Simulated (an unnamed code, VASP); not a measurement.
# One calculation of V, two programs

```
V
1.0
     3.16588    0.00000    0.00000
    -1.58294    2.74173    0.00000
     0.00000    0.00000    4.89811
V
2
Direct
  0.33333 0.66667 0.25000
  0.66667 0.33333 0.75000
```

Alike in both runs: task relaxation of cell and atoms; functional r2SCAN; k mesh 6 × 6 × 4; occupations gaussian, width 0.1 eV; collinear spin.

|  | VASP | unnamed code |
| --- | --- | --- |
| version | VASP 6.6.1 | unnamed code |
| potentials or method | VASP PAW PBE potentials, release 64 (V_sv), cutoff 600 eV | scalar-relativistic, plane waves, PAW |
| valence electrons in the cell | 26 | 26 |

|  | VASP | unnamed code | unnamed code less VASP |
| --- | --- | --- | --- |
| gap on the k mesh at the Fermi level, each at its own relaxed structure (eV) | none | none | - |
| net moment per atom (μB) | 0.86 | 0.16 | -0.702 |
| size of the moment on the site where the two differ most (μB) | 0.74 | 0.13 | -0.616 |
| relaxed volume (Å³/atom) | 13.98 | 13.63 | -0.353 |
| relaxed cell length with the largest relative difference (Å) | 2.632 | 2.597 | -0.0350 |

The net moments are unlike, so the other rows may belong to different states. VASP's potentials were made for PBE, not for r2SCAN. Site moments also hang on the region over which each program counts them. A gap of «none» marks a metal or a gap that the smearing closes. The unnamed code's warnings: seeded moment not kept.

The k mesh is coarse, so the values compare programs but aren't converged. Noted on VASP's run: the volume moved by over 15 %.

Time and hardware:

- unnamed code: 34 s of wall time on 1 thread of an AMD EPYC 9R45 (Zen 5), started by `dft run input.yaml --threads 1 --pin off --max-ram 2560MiB --backend cpu --events-out ev --progress --plain --runs-dir out`.

Each run was timed once on a host shared with other jobs, which can slow it. The unnamed code's time covers its whole relaxation, of 12 steps. The unnamed code was a development build.
